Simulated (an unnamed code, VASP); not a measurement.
# One calculation of Ta6F, two programs

```
Ta F
1.0
     4.60022    0.00000    0.00000
    -2.30011    3.98391    0.00000
     0.00000    0.00000   21.40177
Ta F
6 1
Direct
  0.66667 0.33333 0.18690
  0.33333 0.66667 0.23078
  0.00000 0.00000 0.27465
  0.66667 0.33333 0.31578
  0.33333 0.66667 0.35436
  0.00000 0.00000 0.39257
  0.00000 0.00000 0.47995
```

Alike in both runs: task single point; functional LDA; k mesh 6 × 6 × 1; occupations gaussian, width 0.1 eV; collinear spin.

|  | VASP | unnamed code |
| --- | --- | --- |
| version | VASP 6.6.1 | unnamed code |
| potentials or method | VASP PAW LDA potentials, release 64 (Ta_pv, F), cutoff 520 eV | scalar-relativistic, plane waves, PAW |
| valence electrons in the cell | 73 | 85 |

The unnamed code gave:

- gap on the k mesh at the Fermi level (eV): none
- rms of the force components (eV/Å): 1.020
- net moment per atom (μB): 0.00

Question: Which values does VASP return?

Answer: gap on the k mesh at the Fermi level (eV): none; rms of the force components (eV/Å): 1.003; net moment per atom (μB): 0.00.

LDA's correlation is that of Perdew and Zunger in VASP and of Perdew and Wang (1992) in the unnamed code. Atom by atom the forces differ by 0.076 eV/Å (rms over components). A gap of «none» marks a metal or a gap that the smearing closes. VASP's potentials hold 73 valence electrons a cell and the unnamed code's 85, so a difference there can come from the potentials and not from the codes. The unnamed code's warnings: seeded moment not kept.

Spin-orbit coupling is off throughout.

Time and hardware:

- unnamed code: 46 s of wall time on 2 threads of an Arm Neoverse N1, started by `dft run input.yaml --threads 2 --pin off --max-ram 6144MiB --backend cpu --events-out ev --progress --plain --runs-dir out`.

Each time is that of a single run on a shared host, so it is rough. A run may also have computed things that aren't shown. The unnamed code was a development build.
